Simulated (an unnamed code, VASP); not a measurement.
# Pd2PtS3: VASP beside the unnamed code

```
Pd Pt S
1.0
    -2.94205    2.94205    3.96628
     2.94205   -2.94205    3.96628
     2.94205    2.94205   -3.96628
Pd Pt S
2 1 3
Cartesian
  0.0000 2.9420 1.9831
  2.9420 0.0000 1.9831
  0.0000 0.0000 3.9663
  0.0000 2.9420 0.0000
  2.9420 0.0000 0.0000
  0.0000 0.0000 0.0000
```

Alike in both runs: task relaxation of cell and atoms; functional PBE; k mesh 4 × 4 × 4; occupations gaussian, width 0.1 eV; no spin polarisation.

|  | VASP | unnamed code |
| --- | --- | --- |
| version | VASP 6.6.1 | unnamed code |
| potentials or method | VASP PAW PBE potentials, release 64 (Pd, Pt, S) | scalar-relativistic, plane waves, PAW |
| plane-wave cutoff (eV) | 600 | 420 |
| valence electrons in the cell | 48 | 72 |

|  | VASP | unnamed code | unnamed code less VASP |
| --- | --- | --- | --- |
| gap on the k mesh at the Fermi level, each at its own relaxed structure (eV) | none | none | - |
| relaxed volume (Å³/atom) | 17.76 | 17.74 | -0.012 |
| relaxed length of the cell vector where the two differ most in proportion (Å) | 5.736 | 5.735 | -0.0017 |

A gap of «none» marks a metal or a gap that the smearing closes. VASP's potentials hold 48 valence electrons a cell and the unnamed code's 72, so a difference there can come from the potentials and not from the codes.

The k mesh is coarse, so the values compare programs but aren't converged. Neither program's run includes spin-orbit coupling. Noted on VASP's run: the volume moved by over 15 %.

Time and hardware:

|  | VASP | unnamed code |
| --- | --- | --- |
| wall time | not given | 47 s |
| run on | 1 core | 1 thread |
| processor | Intel Xeon 6975P-C (Granite Rapids) | Arm Neoverse V2 |
| launch command | `mpirun -np 1 vasp_std > vasp.out` | `dft run input.yaml --threads 1 --pin off --max-ram 2560MiB --backend cpu --events-out ev --progress --plain --runs-dir out` |

Each time is that of a single run on a host shared with other jobs, which can slow it. The unnamed code's time covers its whole relaxation, of 10 steps. The unnamed code was a development build.
